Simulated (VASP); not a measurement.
# BC5 (P3m1) in VASP: notebook

BC5 is run at these levels: PBE; tasks: single point.

Everything below comes from runs of VASP 6.6.1. Logs are shortened: lines on timing, memory, paths and dates and some standing lists are left out, and cuts for length are marked.

## Step 1: The cell of the first run

The structure is trigonal, space group P3m1 (No. 156). The conventional cell has a = 2.526 Å, b = 2.526 Å, c = 6.335 Å, α = 90.00°, β = 90.00°, γ = 120.00°. C (site symmetry 3m) has 1 C at 1.48 Å and 3 B at 1.61 Å within 2.0 Å. Within 2.0 Å of C (site symmetry 3m) lie 4 C at 1.54 to 1.55 Å. Within 2.0 Å of C (site symmetry 3m) lie 4 C at 1.48 to 1.55 Å. C (site symmetry 3m) has 4 C at 1.54 Å within 2.0 Å. C (site symmetry 3m) has 3 C at 1.54 Å and 1 B at 1.60 Å within 2.1 Å. B (site symmetry 3m) has 4 C at 1.60 to 1.61 Å within 2.1 Å.

## Step 2: Single point, PBE

The input, INCAR:

```
SYSTEM = BC5
PREC = Accurate
ENCUT = 520
EDIFF = 1E-6
ISMEAR = -1
SIGMA = 0.02
LREAL = .FALSE.
LASPH = .TRUE.
NELM = 100
ALGO = Normal
ISIF = 2
LWAVE = .FALSE.
LCHARG = .FALSE.
GGA = PE
NBANDS = 20
```

The input, KPOINTS:

```
regular mesh
0
G
  14 14 5
  0 0 0
```

The input, POSCAR:

```
BC5
1.0
    2.5257762556      0.0000000000      0.0000000000
   -1.2628881278      2.1873864017      0.0000000000
    0.0000000000      0.0000000000      6.3350095801
C B
5 1
Direct
    0.0000000000      0.0000000000      0.8989420000
    0.6666666667      0.3333333333      0.5813640000
    0.0000000000      0.0000000000      0.6645630000
    0.6666666667      0.3333333333      0.3390330000
    0.3333333333      0.6666666667      0.2595110000
    0.3333333333      0.6666666667      0.0075860000
```

Potentials or basis: VASP PAW PBE potentials, release 64 (C, B).

Started as:

```console
$ cat potpaw_PBE.64/C/POTCAR potpaw_PBE.64/B/POTCAR > POTCAR
$ mpirun -np 1 vasp_std > vasp.out
```

OUTCAR:

```text
SYSTEM = BC5
   PREC = Accurate
   ENCUT = 520
   EDIFF = 1E-6
   ISMEAR = -1
   LREAL = .FALSE.
   LASPH = .TRUE.
   NELM = 100
   ISIF = 2
   GGA = PE

 ion  position               nearest neighbor table
   1  0.000  0.000  0.899-   3 1.48   6 1.61   6 1.61   6 1.61
   2  0.667  0.333  0.581-   4 1.54   3 1.55   3 1.55   3 1.55
   3  0.000  0.000  0.665-   1 1.48   2 1.55   2 1.55   2 1.55
   4  0.667  0.333  0.339-   2 1.54   5 1.54   5 1.54   5 1.54
   5  0.333  0.667  0.260-   4 1.54   4 1.54   4 1.54   6 1.60
   6  0.333  0.667  0.008-   5 1.60   1 1.61   1 1.61   1 1.61

  LATTYP: Found a hexagonal cell.
 ALAT       =     2.5257762556
 C/A-ratio  =     2.5081436117

  Lattice vectors:

 A1 = (   2.5257762556,   0.0000000000,   0.0000000000)
 A2 = (  -1.2628881278,   2.1873864017,   0.0000000000)
 A3 = (   0.0000000000,   0.0000000000,   6.3350095801)

Analysis of symmetry for initial positions (statically):
=====================================================================
 Subroutine PRICEL returns:
 Original cell was already a primitive cell.

 Routine SETGRP: Setting up the symmetry group for a
 hexagonal supercell.

 Subroutine GETGRP returns: Found  6 space group operations
 (whereof  6 operations were pure point group operations)
 out of a pool of 24 trial point group operations.

The static configuration has the point symmetry C_3v.

Analysis of symmetry for dynamics (positions and initial velocities):
=====================================================================
 Subroutine PRICEL returns:
 Original cell was already a primitive cell.

 Routine SETGRP: Setting up the symmetry group for a
 hexagonal supercell.

 Subroutine GETGRP returns: Found  6 space group operations
 (whereof  6 operations were pure point group operations)
 out of a pool of 24 trial point group operations.

The dynamic configuration has the point symmetry C_3v.

 Subroutine INISYM returns: Found  6 space group operations
 (whereof  6 operations are pure point group operations),
 and found     1 'primitive' translations

----------------------------------------------------------------------------------------

                                     Primitive cell

  volume of cell :      35.0000

  direct lattice vectors                    reciprocal lattice vectors
     2.525776256  0.000000000  0.000000000     0.395917888  0.228583299  0.000000000
    -1.262888128  2.187386402  0.000000000     0.000000000  0.457166598  0.000000000
     0.000000000  0.000000000  6.335009580     0.000000000  0.000000000  0.157852958

  length of vectors
     2.525776256  2.525776256  6.335009580     0.457166598  0.457166598  0.157852958

  position of ions in fractional coordinates (direct lattice)
     0.000000000  0.000000000  0.898942000
     0.666666667  0.333333333  0.581364000
     0.000000000  0.000000000  0.664563000
     0.666666667  0.333333333  0.339033000
     0.333333333  0.666666667  0.259511000
     0.333333333  0.666666667  0.007586000

  ion indices of the primitive-cell ions
   primitive index   ion index
                 1           1
                 2           2
                 3           3
                 4           4
                 5           5
                 6           6

----------------------------------------------------------------------------------------

 KPOINTS: regular mesh

Automatic generation of k-mesh.
 Grid dimensions read from file:
 generate k-points for:   14   14    5

 Generating k-lattice:

  Cartesian coordinates                     Fractional coordinates (reciprocal lattice)
     0.028279849  0.016327379  0.000000000     0.071428571  0.000000000  0.000000000
     0.000000000  0.032654757  0.000000000     0.000000000  0.071428571  0.000000000
     0.000000000  0.000000000  0.031570592     0.000000000  0.000000000  0.200000000

  Length of vectors
     0.032654757  0.032654757  0.031570592

  Shift w.r.t. Gamma in fractional coordinates (k-lattice)
     0.000000000  0.000000000  0.000000000

 Subroutine IBZKPT returns following result:
 ===========================================

 Found    104 irreducible k-points:

 Following reciprocal coordinates:
            Coordinates               Weight
  0.000000  0.000000  0.000000      1.000000
  0.071429  0.000000  0.000000      6.000000
  0.142857  0.000000  0.000000      6.000000
  0.214286  0.000000  0.000000      6.000000
  0.285714  0.000000  0.000000      6.000000
  0.357143  0.000000  0.000000      6.000000
[... 16 lines left out ...]
  0.285714  0.285714  0.000000      6.000000
  0.357143  0.285714  0.000000      6.000000
 [... further k-points ...]
   k-points           NKPTS =    104   k-points in BZ     NKDIM =    104   number of bands    NBANDS=     20
   number of dos      NEDOS =    301   number of ions     NIONS =      6
   total plane-waves  NPLWV =  19200
   dimension x,y,z NGX =    20 NGY =   20 NGZ =   48
   dimension x,y,z NGXF=    40 NGYF=   40 NGZF=   96
   ions per type =               5   1
   NGX,Y,Z   is equivalent  to a cutoff of  13.16, 13.16, 12.60 a.u.
   NGXF,Y,Z  is equivalent  to a cutoff of  26.33, 26.33, 25.19 a.u.
 SYSTEM =  BC5
   PREC   = accura    normal or accurate (medium, high low for compatibility)
   ISTART =      0    job   : 0-new  1-cont  2-samecut
   ICHARG =      2    charge: 1-file 2-atom 10-const
   ISPIN  =      1    spin polarized calculation?
   LNONCOLLINEAR =      F non collinear calculations
   LSORBIT =      F    spin-orbit coupling
   LASPH  =      T    aspherical Exc in radial PAW
   ENCUT  =  520.0 eV  38.22 Ry    6.18 a.u.   4.70  4.70 11.78*2*pi/ulx,y,z
   NELM   =    100;   NELMIN=  2; NELMDL= -5     # of ELM steps
   EDIFF  = 0.1E-05   stopping-criterion for ELM
   LREAL  =      F    real-space projection
   EDIFFG = 0.1E-04   stopping-criterion for IOM
   NSW    =      0    number of steps for IOM
   IBRION =     -1    ionic relax: 0-MD 1-quasi-New 2-CG
   NFREE  =      0    steps in history (QN), initial steepest desc. (CG)
   ISIF   =      2    stress and relaxation
   ISYM   =      2    0-nonsym 1-usesym 2-fastsym
   POTIM  = 0.5000    time-step for ionic-motion
   TEBEG  =    0.0;   TEEND  =   0.0 temperature during run
   PSTRESS=    0.0 pullay stress
   NELECT =      23.0000    total number of electrons
   NUPDOWN=      -1.0000    fix difference up-down
   EMIN   =  10.00;   EMAX   =-10.00  energy-range for DOS
   EFERMI =   0.00;   METHOD = LEGACY
   ISMEAR =    -1;   SIGMA  =   0.02  broadening in eV -4-tet -1-fermi 0-gaus
   EFERMI_NEDOS =   21; number of points for ismear=-14 and -15
   IALGO  =     38    algorithm
   IMIX   =      4    mixing-type and parameters
     AMIX     =   0.40;   BMIX     =  1.00
     AMIX_MAG =   1.60;   BMIX_MAG =  1.00
  volume/ion in A,a.u.               =       5.83        39.37
  Fermi-wavevector in a.u.,A,eV,Ry     =   1.423295  2.689637 27.562252  2.025768
  Thomas-Fermi vector in A             =   2.543908
   LORBIT       =      0    0 simple, 1 ext, 2 COOP (PROOUT), +10 PAW based schemes
   GGA     = PE    functional components
   LHFCALC =     F    Hartree Fock is set to
   AEXX    =    0.0000 exact exchange contribution
   IVDW    =     0    specifies the selected vdW correction
   LEPSILON=     F    determine dielectric tensor
   LRPA    =     F    only Hartree local field effects (RPA)
 non-spin polarized calculation
  energy-cutoff  :      520.00
  volume of cell :       35.00
 maximum number of plane-waves:       954
 NGX is ok and might be reduce to    20

 number of electron      23.0000000 magnetization

 Free energy of the ion-electron system (eV)
  ---------------------------------------------------
  ext. energy  EPLUGINS =         0.00000000
  ---------------------------------------------------
  free energy    TOTEN  =       -51.26302503 eV

  energy without entropy =      -51.26114402  energy(sigma->0) =      -51.26208453

 E-fermi :   8.1648     XC(G=0): -13.0425

 val. band max:        8.1645483749   @ k =  -0.0714   0.3571   0.2000
 cond. band min:       8.1726373737   @ k =  -0.0714   0.3571   0.4000
 fundamental gap:      0.0080889988
 Fermi energy:         8.1648329246

 k-point     1 :       0.0000    0.0000    0.0000
  band No.  band energies     occupation
      1     -11.9732      2.00000
      2      -9.2934      2.00000
      3      -7.3859      2.00000
      4      -0.2354      2.00000
      5       0.6088      2.00000
      6       6.5189      2.00000
[... 12 lines left out ...]
     19      19.2734      0.00000
     20      19.5097      0.00000

 k-point     2 :       0.0714    0.0000    0.0000
  band No.  band energies     occupation
      1     -11.8489      2.00000
      2      -9.1733      2.00000
      3      -7.2662      2.00000
      4      -0.1468      2.00000
      5       0.6996      2.00000
      6       5.8694      2.00000
[... 12 lines left out ...]
     19      19.2937      0.00000
     20      19.8207      0.00000

 k-point     3 :       0.1429    0.0000    0.0000
  band No.  band energies     occupation
      1     -11.4769      2.00000
      2      -8.8144      2.00000
      3      -6.9087      2.00000
      4       0.1044      2.00000
      5       0.9613      2.00000
      6       4.3071      2.00000
[... 12 lines left out ...]
     19      19.4781      0.00000
     20      20.8592      0.00000

 k-point     4 :       0.2143    0.0000    0.0000
  band No.  band energies     occupation
      1     -10.8610      2.00000
      2      -8.2218      2.00000
      3      -6.3200      2.00000
      4       0.4293      2.00000
      5       1.3376      2.00000
      6       2.4400      2.00000
[... 12 lines left out ...]
     19      20.3194      0.00000
     20      21.3145      0.00000

 k-point     5 :       0.2857    0.0000    0.0000
  band No.  band energies     occupation
      1     -10.0084      2.00000
      2      -7.4083      2.00000
      3      -5.5173      2.00000
      4      -0.0789      2.00000
      5       1.1005      2.00000
      6       1.8591      2.00000
[... 12 lines left out ...]
     19      19.8851      0.00000
     20      22.3590      0.00000

 k-point     6 :       0.3571    0.0000    0.0000
  band No.  band energies     occupation
      1      -8.9356      2.00000
      2      -6.4127      2.00000
      3      -4.5616      2.00000
      4      -1.8159      2.00000
      5       0.0132      2.00000
      6       1.7347      2.00000
[... 12 lines left out ...]
     19      20.1861      0.00000
     20      21.8859      0.00000

 k-point     7 :       0.4286    0.0000    0.0000
  band No.  band energies     occupation
      1      -7.6907      2.00000
      2      -5.4911      2.00000
      3      -3.9364      2.00000
      4      -2.8259      2.00000
      5      -1.5884      2.00000
      6       0.4884      2.00000
[... 12 lines left out ...]
     19      20.3595      0.00000
     20      21.4466      0.00000
[... 277 lines left out ...]
 k-point    20 :       0.2143    0.2143    0.0000
  band No.  band energies     occupation
      1      -8.6979      2.00000
      2      -6.1803      2.00000
      3      -4.3354      2.00000
      4      -0.9600      2.00000
      5       0.0678      2.00000
      6       1.9989      2.00000
[... 12 lines left out ...]
     19      20.5311      0.00000
     20      21.9786      0.00000

 k-point    21 :       0.2857    0.2143    0.0000
  band No.  band energies     occupation
      1      -7.5553      2.00000
      2      -5.1998      2.00000
      3      -3.5527      2.00000
      4      -1.9903      2.00000
      5      -0.9590      2.00000
      6       0.8952      2.00000
[... 12 lines left out ...]
     19      21.8281      0.00000
     20      22.3562      0.00000

 k-point    22 :       0.3571    0.2143    0.0000
  band No.  band energies     occupation
      1      -6.3334      2.00000
      2      -4.8810      2.00000
      3      -3.3303      2.00000
      4      -2.2444      2.00000
      5      -1.5543      2.00000
      6       0.0503      2.00000
[... 12 lines left out ...]
     19      22.5069      0.00000
     20      23.1138      0.00000

 k-point    23 :       0.2857    0.2857    0.0000
  band No.  band energies     occupation
      1      -6.3848      2.00000
      2      -4.5302      2.00000
      3      -3.3706      2.00000
      4      -1.9328      2.00000
      5      -1.5223      2.00000
      6       0.1491      2.00000
[... 12 lines left out ...]
     19      22.4330      0.00000
     20      23.1227      0.00000

 k-point    24 :       0.3571    0.2857    0.0000
  band No.  band energies     occupation
      1      -5.4479      2.00000
      2      -4.8341      2.00000
      3      -3.2990      2.00000
      4      -2.0704      2.00000
      5      -1.1243      2.00000
      6      -0.4453      2.00000
[... 12 lines left out ...]
     19      22.9325      0.00000
     20      23.6224      0.00000

 [... further k-points ...]

------------------------ aborting loop because EDIFF is reached ----------------------------------------

  FORCE on cell =-STRESS in cart. coord.  units (eV):
  Direction    XX          YY          ZZ          XY          YZ          ZX
  --------------------------------------------------------------------------------------
  -------------------------------------------------------------------------------------
  Total        2.5926415      2.5926415      2.7856545      0.0000000     -0.0000000      0.0000000
  in kB      118.6821480    118.6821480    127.5176110      0.0000000     -0.0000000      0.0000000
  external PRESSURE =     121.6273023 kB  Pullay stress =       0.0000000 kB

 VOLUME and BASIS-vectors are now :
 -----------------------------------------------------------------------------
  energy-cutoff  :      520.00
  volume of cell :       35.00
      direct lattice vectors                 reciprocal lattice vectors
     2.525776256  0.000000000  0.000000000     0.395917888  0.228583299  0.000000000
    -1.262888128  2.187386402  0.000000000     0.000000000  0.457166598  0.000000000
     0.000000000  0.000000000  6.335009580     0.000000000  0.000000000  0.157852958

 POSITION                                       TOTAL-FORCE (eV/Angst)
 -----------------------------------------------------------------------------------
      0.00000      0.00000      5.69481         0.000000      0.000000      0.207074
      1.26289      0.72913      3.68295         0.000000     -0.000000      0.091363
      0.00000      0.00000      4.21001        -0.000000      0.000000     -0.147377
      1.26289      0.72913      2.14778        -0.000000      0.000000     -0.132400
     -0.00000      1.45826      1.64400         0.000000      0.000000      0.088039
     -0.00000      1.45826      0.04806        -0.000000      0.000000     -0.106700
 -----------------------------------------------------------------------------------
    total drift:                               -0.000000     -0.000000     -0.000097

  FREE ENERGIE OF THE ION-ELECTRON SYSTEM (eV)
  ---------------------------------------------------
  free  energy   TOTEN  =       -51.2630250270 eV

  energy  without entropy=      -51.2611440249  energy(sigma->0) =      -51.26208453
```

Run time: 35 s. Hardware: 1 thread of Intel Xeon Platinum 8559C (Emerald Rapids), shared host; peak memory 0.18 GiB.

Results:

```
Free energy            : -51.2630 eV
Pressure               : 12.2 GPa
Largest force          : 0.207 eV/Å
Band gap on the k mesh : zero (an odd number of electrons rules out a gap without spin polarisation)
```

Forces on the atoms (eV/Å):
```
C    0.000  0.000  0.207
C    0.000  0.000  0.091
C    0.000  0.000 -0.147
C    0.000  0.000 -0.132
C    0.000  0.000  0.088
B    0.000  0.000 -0.107
```

Levels at points of the mesh, in eV from the Fermi level:
```tsv
k point	band 10	band 11	band 12	band 13	band 14	band 15
(0.00, 0.00, 0.00)	0.88	2.66	2.66	6.96	6.96	7.16
(0.50, 0.00, 0.00)	-3.09	-2.87	-0.67	5.60	6.12	8.10
```

Caveat: the cell stands under pressure; an odd number of electrons without spin polarisation forces a metal; a magnetic or distorted state may lie lower.

## Step 3: Single point, PBE

This run uses another cell than the first one, of 6.01 Å³/atom.

INCAR, as its differences from that of step 2:

```diff
@@ -8,3 +8,3 @@
 LASPH = .TRUE.
-NELM = 100
+NELM = 60
 ALGO = Normal
```

KPOINTS is that of step 2.

POSCAR, as its differences from that of step 2:

```diff
@@ -2,5 +2,5 @@
 1.0
-    2.5257762556      0.0000000000      0.0000000000
-   -1.2628881278      2.1873864017      0.0000000000
-    0.0000000000      0.0000000000      6.3350095801
+    2.5515512629      0.0000000000      0.0000000000
+   -1.2757756315      2.2097082128      0.0000000000
+    0.0000000000      0.0000000000      6.3996570000
 C B
```

Potentials or basis: VASP PAW PBE potentials, release 64 (C, B).

Started as:

```console
$ cat potpaw_PBE.64/C/POTCAR potpaw_PBE.64/B/POTCAR > POTCAR
$ mpirun -np 1 vasp_std > vasp.out
```

It took 36 s on 1 thread of Intel Xeon Platinum 8559C (Emerald Rapids), shared host; peak memory 0.18 GiB.

It converged, with:

```yaml
Free_energy: -51.3046 eV
Pressure: 0.0 GPa
Largest_force: 0.141 eV/Å
Band_gap_on_the_k_mesh: zero (an odd number of electrons rules out a gap without spin polarisation)
```

Forces in eV/Å, atoms in the order of the input:
```
C    0.000  0.000  0.125
C    0.000  0.000  0.080
C    0.000  0.000 -0.087
C    0.000  0.000 -0.084
C    0.000  0.000  0.107
B    0.000  0.000 -0.141
```

Stress tensor (GPa, compression positive):
```
 0.12  0.00  0.00
 0.00  0.12  0.00
 0.00  0.00 -0.29
```

Levels at points of the mesh, in eV from the Fermi level:
```csv
k point,band 9,band 10,band 11,band 12,band 13,band 14,band 15,band 16
"(0.00, 0.00, 0.00)",-0.33,0.86,2.60,2.60,6.83,6.83,7.03,8.92
"(0.50, 0.00, 0.00)",-3.87,-3.00,-2.81,-0.64,5.51,6.01,7.93,9.72
```

Caveat: an odd number of electrons without spin polarisation forces a metal; a magnetic or distorted state may lie lower.

## Step 4: Single point, PBE

This run uses another cell than the first one, of 6.01 Å³/atom.

The input, INCAR:

```
ALGO = Normal ; EDIFF = 1E-6
ENCUT = 520 ; GGA = PE
ISIF = 2 ; ISMEAR = -1
LASPH = True ; LCHARG = True
LELF = True ; LREAL = False
LVHAR = True ; LWAVE = False
NBANDS = 20 ; NELM = 60
PREC = Accurate ; SIGMA = 0.02
```

The input, KPOINTS:

```
k-points
0
Gamma
  14 14 5
```

POSCAR, as its differences from that of step 3:

```diff
@@ -8,3 +8,3 @@
 Direct
-    0.0000000000      0.0000000000      0.8989420000
+    0.0000000000      0.0000000000      0.9145678374
     0.6666666667      0.3333333333      0.5813640000
```

Started as:

```console
$ cat potpaw_PBE.64/C/POTCAR potpaw_PBE.64/B/POTCAR > POTCAR
$ mpirun -np 1 vasp_std > vasp.out
```

Run time: 38 s. Hardware: 1 thread of Intel Xeon Platinum 8559C (Emerald Rapids), shared host; peak memory 0.18 GiB.

The run converged. Its results:

* Free energy: -51.1727 eV
* Pressure: 0.2 GPa
* Largest force: 2.611 eV/Å
* Band gap on the k mesh: zero (an odd number of electrons rules out a gap without spin polarisation)

Forces in eV/Å, atoms in the order of the input:
```
C    0.000  0.000 -2.611
C    0.000  0.000  1.114
C    0.000  0.000  0.634
C    0.000  0.000 -0.522
C    0.000  0.000  0.807
B    0.000  0.000  0.578
```

Stress tensor (GPa, compression positive):
```
 3.61  0.00  0.00
 0.00  3.61  0.00
 0.00  0.00 -6.48
```

Levels at points of the mesh, in eV from the Fermi level:
| k point | band 9 | band 10 | band 11 | band 12 | band 13 | band 14 | band 15 | band 16 |
| --- | --- | --- | --- | --- | --- | --- | --- | --- |
| (0.00, 0.00, 0.00) | -0.25 | 1.41 | 2.36 | 2.36 | 6.60 | 6.96 | 6.96 | 8.93 |
| (0.50, 0.00, 0.00) | -3.54 | -2.90 | -2.65 | -0.93 | 5.68 | 6.17 | 7.97 | 9.28 |

Caveat: the stress differs along the axes, from -6 to 4 GPa; an odd number of electrons without spin polarisation forces a metal; a magnetic or distorted state may lie lower.

(Part 1 of 2 ends here.)

The gap in the log of VASP goes by the Fermi energy; the results here count the filled bands.